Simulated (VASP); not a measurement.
A run of VASP 6.6.1:

The input INCAR:

```
PREC = Accurate
ENCUT = 400
EDIFF = 1E-6
ISMEAR = 0
SIGMA = 0.04
LREAL = F
LASPH = T
NELM = 120
ALGO = Normal
ISIF = 2
LWAVE = F
LCHARG = F
LDIPOL = T
IDIPOL = 3
DIPOL = 0.5 0.5 0.506
GGA = PE
NBANDS = 33
GGA_COMPAT = F
NELMDL = -8
```

KPOINTS

```
Automatic mesh
0
Gamma
  12 12 1
```

Contents of POSCAR:

```
SnPtSe4
1.0
    3.7494113301      0.0000000000      0.0000000000
   -1.8747056650      3.2470854611      0.0000000000
    0.0000000000      0.0000000000     24.0000000000
Se Sn Pt
4 1 1
Direct
    0.3333333333      0.6666666667      0.3158557895
    0.6666666667      0.3333333333      0.4492362180
    0.0000000000      0.0000000000      0.5754662093
    0.3333333333      0.6666666667      0.6829143249
    0.0000000000      0.0000000000      0.3823997103
    0.6666666667      0.3333333333      0.6291277480
```

Potentials or basis: VASP PAW PBE potentials, release 64 (Se, Sn_d, Pt).

Run with:

```sh
$ cat potpaw_PBE.64/Se/POTCAR potpaw_PBE.64/Sn_d/POTCAR potpaw_PBE.64/Pt/POTCAR > POTCAR
$ mpirun -np 1 vasp_std > vasp.out
```

Hardware: 1 thread of Intel(R) Xeon(R) Processor (Emerald Rapids), on a shared host.

Question: Estimate the wall time of this run.

Answer: Wall time 3.3 min on 1 thread of Intel(R) Xeon(R) Processor (Emerald Rapids), with other jobs on the host, peak memory 0.36 GiB. Counts: scf iterations 26, k points 19.
